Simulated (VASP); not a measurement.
# Ge3As2 (R-3m) in VASP: a series of runs

Ge3As2 is run at these levels: PBE; tasks: single point.

All numbers are computed with VASP 6.6.1; they aren't measurements. Logs are shortened: lines on timing, memory, paths and dates and some standing lists are left out, and cuts for length are marked.

### 1 The cell of the first run

Symmetry: R-3m, No. 166, trigonal system. Conventional cell: a = 3.638 Å, b = 3.638 Å, c = 25.649 Å, α = 90.00°, β = 90.00°, γ = 120.00°. Within 3.4 Å of As (site symmetry 3m) lie 6 Ge at 2.54 to 2.71 Å. Ge (site symmetry 3m) has 3 As at 2.54 Å and 3 Ge at 3.10 Å within 3.4 Å. Within 3.8 Å of Ge (site symmetry -3m) lie 6 As at 2.71 Å and 12 Ge at 3.64 to 3.78 Å.

### 2 Single point, PBE

INCAR reads:

```
SYSTEM = Ge3As2
PREC = Accurate
ENCUT = 500
EDIFF = 1E-6
ISMEAR = 0
SIGMA = 0.0409
LREAL = .False.
LASPH = .True.
NELM = 120
ALGO = Normal
ISIF = 2
LWAVE = .False.
LCHARG = .False.
GGA = PE
NBANDS = 34
GGA_COMPAT = .False.
```

KPOINTS reads:

```
regular mesh
0
Gamma
  6 6 6
  0 0 0
```

POSCAR reads:

```
Ge3As2
1.0
    3.6384680000      0.0000000000      0.0000000000
   -1.8192340000      3.1510080000      0.0000000000
   -1.8192340000      1.0503360000      8.5496900000
As Ge
2 3
Direct
    0.6000000000      0.4000000000      0.8000000000
    0.4000000000      0.6000000000      0.2000000000
    0.7890000000      0.2110000000      0.3670000000
    0.2110000000      0.7890000000      0.6330000000
    0.0000000000      0.0000000000      0.0000000000
```

Potentials or basis: VASP PAW PBE potentials, release 64 (As, Ge_d).

The run is started by

```sh
$ cat potpaw_PBE.64/As/POTCAR potpaw_PBE.64/Ge_d/POTCAR > POTCAR
$ mpirun -np 1 vasp_std > vasp.out
```

OUTCAR:

```text
SYSTEM = Ge3As2
   PREC = Accurate
   ENCUT = 500
   EDIFF = 1E-6
   ISMEAR = 0
   LREAL = .False.
   LASPH = .True.
   NELM = 120
   ISIF = 2
   GGA = PE

 ion  position               nearest neighbor table
   1  0.600  0.400  0.800-   4 2.54   4 2.54   4 2.54   5 2.71   5 2.71   5 2.71
   2  0.400  0.600  0.200-   3 2.54   3 2.54   3 2.54   5 2.71   5 2.71   5 2.71
   3  0.789  0.211  0.367-   2 2.54   2 2.54   2 2.54
   4  0.211  0.789  0.633-   1 2.54   1 2.54   1 2.54
   5  0.000  0.000  0.000-   1 2.71   2 2.71   1 2.71   2 2.71   1 2.71   2 2.71

  LATTYP: Found a trigonal (rhomboedric) cell.
 ALAT       =     8.8039776208
 COS(alpha) =     0.9146015971

  Lattice vectors:

 A1 = (   0.0000000000,  -2.1006720000,   8.5496900000)
 A2 = (   1.8192340000,   1.0503360000,   8.5496900000)
 A3 = (  -1.8192340000,   1.0503360000,   8.5496900000)

Analysis of symmetry for initial positions (statically):
=====================================================================
 Subroutine PRICEL returns:
 Original cell was already a primitive cell.

 Routine SETGRP: Setting up the symmetry group for a
 trigonal (rhombohedral) supercell.

 Subroutine GETGRP returns: Found 12 space group operations
 (whereof 12 operations were pure point group operations)
 out of a pool of 12 trial point group operations.

The static configuration has the point symmetry D_3d.

Analysis of symmetry for dynamics (positions and initial velocities):
=====================================================================
 Subroutine PRICEL returns:
 Original cell was already a primitive cell.

 Routine SETGRP: Setting up the symmetry group for a
 trigonal (rhombohedral) supercell.

 Subroutine GETGRP returns: Found 12 space group operations
 (whereof 12 operations were pure point group operations)
 out of a pool of 12 trial point group operations.

The dynamic configuration has the point symmetry D_3d.

 Subroutine INISYM returns: Found 12 space group operations
 (whereof 12 operations are pure point group operations),
 and found     1 'primitive' translations

----------------------------------------------------------------------------------------

                                     Primitive cell

  volume of cell :      98.0208

  direct lattice vectors                    reciprocal lattice vectors
     3.638468000  0.000000000  0.000000000     0.274840950  0.158679381  0.038987768
    -1.819234000  3.151008000  0.000000000     0.000000000  0.317358763 -0.038987768
    -1.819234000  1.050336000  8.549690000     0.000000000  0.000000000  0.116963305

  length of vectors
     3.638468000  3.638469976  8.803977349     0.319744804  0.319744633  0.116963305

  position of ions in fractional coordinates (direct lattice)
     0.600000000  0.400000000  0.800000000
     0.400000000  0.600000000  0.200000000
     0.789000000  0.211000000  0.367000000
     0.211000000  0.789000000  0.633000000
     0.000000000  0.000000000  0.000000000

  ion indices of the primitive-cell ions
   primitive index   ion index
                 1           1
                 2           2
                 3           3
                 4           4
                 5           5

----------------------------------------------------------------------------------------

 KPOINTS: regular mesh

Automatic generation of k-mesh.
 Grid dimensions read from file:
 generate k-points for:    6    6    6

 Generating k-lattice:

  Cartesian coordinates                     Fractional coordinates (reciprocal lattice)
     0.045806825  0.026446564  0.006497961     0.166666667  0.000000000  0.000000000
     0.000000000  0.052893127 -0.006497961     0.000000000  0.166666667  0.000000000
     0.000000000  0.000000000  0.019493884     0.000000000  0.000000000  0.166666667

  Length of vectors
     0.053290801  0.053290772  0.019493884

  Shift w.r.t. Gamma in fractional coordinates (k-lattice)
     0.000000000  0.000000000  0.000000000

 Subroutine IBZKPT returns following result:
 ===========================================

 Found     32 irreducible k-points:

 Following reciprocal coordinates:
            Coordinates               Weight
  0.000000  0.000000  0.000000      1.000000
  0.166667  0.000000  0.000000      6.000000
  0.333333 -0.000000 -0.000000      6.000000
  0.500000  0.000000 -0.000000      3.000000
  0.166667  0.166667  0.000000      6.000000
  0.333333  0.166667 -0.000000     12.000000
[... 16 lines left out ...]
  0.500000  0.500000  0.166667      6.000000
  0.166667 -0.333333  0.166667     12.000000
 [... further k-points ...]
   k-points           NKPTS =     32   k-points in BZ     NKDIM =     32   number of bands    NBANDS=     34
   number of dos      NEDOS =    301   number of ions     NIONS =      5
   total plane-waves  NPLWV =  50176
   dimension x,y,z NGX =    28 NGY =   28 NGZ =   64
   dimension x,y,z NGXF=    56 NGYF=   56 NGZF=  128
   ions per type =               2   3
   NGX,Y,Z   is equivalent  to a cutoff of  12.79, 12.79, 12.09 a.u.
   NGXF,Y,Z  is equivalent  to a cutoff of  25.59, 25.59, 24.17 a.u.
 SYSTEM =  Ge3As2
   PREC   = accura    normal or accurate (medium, high low for compatibility)
   ISTART =      0    job   : 0-new  1-cont  2-samecut
   ICHARG =      2    charge: 1-file 2-atom 10-const
   ISPIN  =      1    spin polarized calculation?
   LNONCOLLINEAR =      F non collinear calculations
   LSORBIT =      F    spin-orbit coupling
   LASPH  =      T    aspherical Exc in radial PAW
   ENCUT  =  500.0 eV  36.75 Ry    6.06 a.u.   6.63  6.63 16.05*2*pi/ulx,y,z
   NELM   =    120;   NELMIN=  2; NELMDL= -5     # of ELM steps
   EDIFF  = 0.1E-05   stopping-criterion for ELM
   LREAL  =      F    real-space projection
   EDIFFG = 0.1E-04   stopping-criterion for IOM
   NSW    =      0    number of steps for IOM
   IBRION =     -1    ionic relax: 0-MD 1-quasi-New 2-CG
   NFREE  =      0    steps in history (QN), initial steepest desc. (CG)
   ISIF   =      2    stress and relaxation
   ISYM   =      2    0-nonsym 1-usesym 2-fastsym
   POTIM  = 0.5000    time-step for ionic-motion
   TEBEG  =    0.0;   TEEND  =   0.0 temperature during run
   PSTRESS=    0.0 pullay stress
   NELECT =      52.0000    total number of electrons
   NUPDOWN=      -1.0000    fix difference up-down
   EMIN   =  10.00;   EMAX   =-10.00  energy-range for DOS
   EFERMI =   0.00;   METHOD = LEGACY
   ISMEAR =     0;   SIGMA  =   0.04  broadening in eV -4-tet -1-fermi 0-gaus
   EFERMI_NEDOS =   21; number of points for ismear=-14 and -15
   IALGO  =     38    algorithm
   IMIX   =      4    mixing-type and parameters
     AMIX     =   0.40;   BMIX     =  1.00
     AMIX_MAG =   1.60;   BMIX_MAG =  1.00
  volume/ion in A,a.u.               =      19.60       132.30
  Fermi-wavevector in a.u.,A,eV,Ry     =   1.325266  2.504390 23.896329  1.756331
  Thomas-Fermi vector in A             =   2.454740
   LORBIT       =      0    0 simple, 1 ext, 2 COOP (PROOUT), +10 PAW based schemes
   GGA     = PE    functional components
   LHFCALC =     F    Hartree Fock is set to
   AEXX    =    0.0000 exact exchange contribution
   IVDW    =     0    specifies the selected vdW correction
   LEPSILON=     F    determine dielectric tensor
   LRPA    =     F    only Hartree local field effects (RPA)
 non-spin polarized calculation
 Gauss-broadening in eV      SIGMA  =   0.04
  energy-cutoff  :      500.00
  volume of cell :       98.02
 maximum number of plane-waves:      2521
 NGX is ok and might be reduce to    28

 number of electron      51.9999957 magnetization

 Free energy of the ion-electron system (eV)
  ---------------------------------------------------
  ext. energy  EPLUGINS =         0.00000000
  ---------------------------------------------------
  free energy    TOTEN  =       -22.09022725 eV

  energy without entropy =      -22.08889186  energy(sigma->0) =      -22.08955955

 E-fermi :   6.2301     XC(G=0): -10.7365

 val. band max:        6.1872835994   @ k =  -0.3333   0.0000   0.1667
 cond. band min:       6.2358242310   @ k =   0.0000   0.0000   0.1667
 fundamental gap:      0.0485406316
 Fermi energy:         6.2300983202

 k-point     1 :       0.0000    0.0000    0.0000
  band No.  band energies     occupation
      1     -18.6574      2.00000
      2     -18.6574      2.00000
      3     -18.6444      2.00000
      4     -18.6425      2.00000
      5     -18.6425      2.00000
      6     -18.5255      2.00000
[... 26 lines left out ...]
     33      11.6337      0.00000
     34      11.8134      0.00000

 k-point     2 :       0.1667    0.0000    0.0000
  band No.  band energies     occupation
      1     -18.6594      2.00000
      2     -18.6550      2.00000
      3     -18.6444      2.00000
      4     -18.6420      2.00000
      5     -18.6416      2.00000
      6     -18.5268      2.00000
[... 26 lines left out ...]
     33      10.9613      0.00000
     34      11.4824      0.00000

 k-point     3 :       0.3333   -0.0000   -0.0000
  band No.  band energies     occupation
      1     -18.6644      2.00000
      2     -18.6524      2.00000
      3     -18.6475      2.00000
      4     -18.6378      2.00000
      5     -18.6371      2.00000
      6     -18.5286      2.00000
[... 26 lines left out ...]
     33      11.2615      0.00000
     34      12.5242      0.00000

 k-point     4 :       0.5000    0.0000   -0.0000
  band No.  band energies     occupation
      1     -18.6671      2.00000
      2     -18.6520      2.00000
      3     -18.6489      2.00000
      4     -18.6350      2.00000
      5     -18.6346      2.00000
      6     -18.5288      2.00000
[... 26 lines left out ...]
     33      10.9487      0.00000
     34      12.8097      0.00000

 k-point     5 :       0.1667    0.1667    0.0000
  band No.  band energies     occupation
      1     -18.6617      2.00000
      2     -18.6540      2.00000
      3     -18.6452      2.00000
      4     -18.6419      2.00000
      5     -18.6371      2.00000
      6     -18.5259      2.00000
[... 621 lines left out ...]
 k-point    22 :       0.3333    0.5000    0.1667
  band No.  band energies     occupation
      1     -18.6640      2.00000
      2     -18.6543      2.00000
      3     -18.6463      2.00000
      4     -18.6383      2.00000
      5     -18.6347      2.00000
      6     -18.5298      2.00000
[... 26 lines left out ...]
     33      10.8693      0.00000
     34      13.3137      0.00000

 k-point    23 :       0.5000    0.5000    0.1667
  band No.  band energies     occupation
      1     -18.6671      2.00000
      2     -18.6520      2.00000
      3     -18.6489      2.00000
      4     -18.6350      2.00000
      5     -18.6346      2.00000
      6     -18.5286      2.00000
[... 26 lines left out ...]
     33      11.5944      0.00000
     34      12.3399      0.00000

 k-point    24 :       0.1667   -0.3333    0.1667
  band No.  band energies     occupation
      1     -18.6617      2.00000
      2     -18.6540      2.00000
      3     -18.6452      2.00000
      4     -18.6419      2.00000
      5     -18.6372      2.00000
      6     -18.5259      2.00000
[... 26 lines left out ...]
     33      11.8310      0.00000
     34      12.3025      0.00000

 [... further k-points ...]

------------------------ aborting loop because EDIFF is reached ----------------------------------------

  FORCE on cell =-STRESS in cart. coord.  units (eV):
  Direction    XX          YY          ZZ          XY          YZ          ZX
  --------------------------------------------------------------------------------------
  -------------------------------------------------------------------------------------
  Total        5.5635584      5.5635665      0.0705839      0.0000000      0.0000000      0.0000000
  in kB       90.9378752     90.9380069      1.1537132      0.0000000      0.0000000      0.0000000
  external PRESSURE =      61.0098651 kB  Pullay stress =       0.0000000 kB

 VOLUME and BASIS-vectors are now :
 -----------------------------------------------------------------------------
  energy-cutoff  :      500.00
  volume of cell :       98.02
      direct lattice vectors                 reciprocal lattice vectors
     3.638468000  0.000000000  0.000000000     0.274840950  0.158679381  0.038987768
    -1.819234000  3.151008000  0.000000000     0.000000000  0.317358763 -0.038987768
    -1.819234000  1.050336000  8.549690000     0.000000000  0.000000000  0.116963305

 POSITION                                       TOTAL-FORCE (eV/Angst)
 -----------------------------------------------------------------------------------
      0.00000      2.10067      6.83975        -0.000000      0.000000     -0.071091
     -0.00000      2.10067      1.70994         0.000000     -0.000000      0.071091
      1.81923      1.05034      3.13774         0.000000     -0.000000      0.424702
     -1.81923      3.15101      5.41195        -0.000000      0.000000     -0.424702
      0.00000      0.00000      0.00000         0.000000     -0.000000      0.000000
 -----------------------------------------------------------------------------------
    total drift:                               -0.000000      0.000000     -0.000000

  FREE ENERGIE OF THE ION-ELECTRON SYSTEM (eV)
  ---------------------------------------------------
  free  energy   TOTEN  =       -22.0902272489 eV

  energy  without entropy=      -22.0888918588  energy(sigma->0) =      -22.08955955
```

Wall time 3.6 min (1 thread of Intel Xeon (Emerald Rapids), shared host); peak memory 0.25 GiB.

Results:

```yaml
Free_energy: -22.0902 eV
Pressure: 6.1 GPa
Largest_force: 0.425 eV/Å
Band_gap_on_the_k_mesh: zero (bands 26 and 27 overlap by 2.95 eV)
```

Forces in eV/Å, atoms in the order of the input:
```
As   0.000  0.000 -0.071
As   0.000  0.000  0.071
Ge   0.000  0.000  0.425
Ge   0.000  0.000 -0.425
Ge   0.000  0.000  0.000
```

Stress tensor (GPa, compression positive):
```
9.09 0.00 0.00
0.00 9.09 0.00
0.00 0.00 0.12
```

Caveat: the stress differs along the axes, from 0 to 9 GPa.

### 3 Single point, PBE

INCAR reads:

```
SYSTEM = Ge3As2
PREC     = Accurate       ! precision mode
ENCUT    = 500            ! plane-wave cutoff, eV
EDIFF    = 1E-6           ! SCF threshold, eV
ISMEAR   = 1              ! smearing method
SIGMA    = 0.025          ! smearing width, eV
LREAL    = .False.        ! projectors in reciprocal space
LASPH    = .True.         ! aspherical terms in the spheres
NELM     = 120            ! most SCF steps
ALGO     = Normal         ! electronic algorithm
ISIF     = 2              ! what is computed and relaxed
LWAVE    = .False.        ! write WAVECAR
LCHARG   = .False.        ! write CHGCAR
GGA      = PE             ! functional
NBANDS   = 34             ! bands
GGA_COMPAT= .False.
```

KPOINTS is that of step 2.

POSCAR is that of step 2.

Potentials or basis: VASP PAW PBE potentials, release 64 (As, Ge_d).

The run is started by

```sh
$ cat potpaw_PBE.64/As/POTCAR potpaw_PBE.64/Ge_d/POTCAR > POTCAR
$ mpirun -np 1 vasp_std > vasp.out
```

Wall time 2.9 min (1 thread of Intel Xeon (Emerald Rapids), shared host); peak memory 0.25 GiB.

Results (log left out):

```yaml
Free_energy: -22.0895 eV
Pressure: 6.1 GPa
Largest_force: 0.426 eV/Å
Band_gap_on_the_k_mesh: zero (bands 26 and 27 overlap by 2.95 eV)
```

Forces on the atoms (eV/Å):
```
As   0.000  0.000 -0.071
As   0.000  0.000  0.071
Ge   0.000  0.000  0.426
Ge   0.000  0.000 -0.426
Ge   0.000  0.000  0.000
```

Stress tensor (GPa, compression positive):
```
9.15 0.00 0.00
0.00 9.15 0.00
0.00 0.00 0.10
```

Levels at points of the mesh, in eV from the Fermi level:
| k point | band 24 | band 25 | band 26 | band 27 | band 28 | band 29 |
| --- | --- | --- | --- | --- | --- | --- |
| (0.00, 0.00, 0.00) | -0.41 | 0.82 | 0.87 | 1.97 | 1.97 | 2.71 |
| (0.50, 0.00, 0.00) | -2.30 | -2.28 | -2.02 | -1.28 | 1.81 | 2.34 |
| (0.50, 0.50, 0.00) | -3.05 | -1.87 | 0.05 | 0.07 | 0.72 | 1.62 |
| (0.00, 0.00, 0.50) | -0.41 | -0.41 | 1.60 | 1.60 | 1.78 | 2.91 |

Caveat: the stress differs along the axes, from 0 to 9 GPa.

The gap in the log of VASP goes by the Fermi energy; the results here count the filled bands.